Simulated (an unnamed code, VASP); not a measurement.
BW5: VASP beside the unnamed code

```
B W
1.0
     4.52847    0.00000    0.00000
    -2.26424    3.92177    0.00000
     0.00000    0.00000    5.19005
B W
1 5
Direct
  0.00000 0.00000 0.50000
  0.66667 0.33333 0.75198
  0.00000 0.00000 0.00000
  0.66667 0.33333 0.24802
  0.33333 0.66667 0.24802
  0.33333 0.66667 0.75198
```

Alike in both runs: functional PBE; k mesh 12 × 12 × 8; occupations gaussian, width 0.1 eV; no spin polarisation.

The unnamed code relaxed the structure, and its values are those at the end. VASP's run is a single point on that final structure, the one shown.

|  | VASP | unnamed code |
| --- | --- | --- |
| version | VASP 6.6.1 | unnamed code |
| potentials or method | VASP PAW PBE potentials, release 64 (B, W_sv) | scalar-relativistic, plane waves, PAW |
| plane-wave cutoff (eV) | 500 | 420 |
| valence electrons in the cell | 73 | 73 |

```csv
,VASP,unnamed code,unnamed code less VASP
gap on the k mesh at the Fermi level (eV),none,none,-
pressure (GPa),0.6,0.0,-0.62
rms of the force components (eV/Å),0.006,0.001,-0.0050
```

A gap of «none» marks a metal or a gap that the smearing closes.

Spin-orbit coupling is off throughout.

Cost of the runs:

|  | VASP | unnamed code |
| --- | --- | --- |
| wall time | not given | 106 s |
| run on | 1 core | 1 thread |
| processor | virtual AMD Turin | AMD EPYC 7R43 (Zen 3) |
| launch command | `mpirun -np 1 vasp_std > vasp.out` | `dft run input.yaml --threads 1 --pin off --max-ram 2560MiB --backend cpu --events-out ev --progress --plain --runs-dir out` |

Each time is that of a single run on a host shared with other jobs, which can slow it. The unnamed code's time covers its whole relaxation, of 5 steps. The unnamed code was a development build.
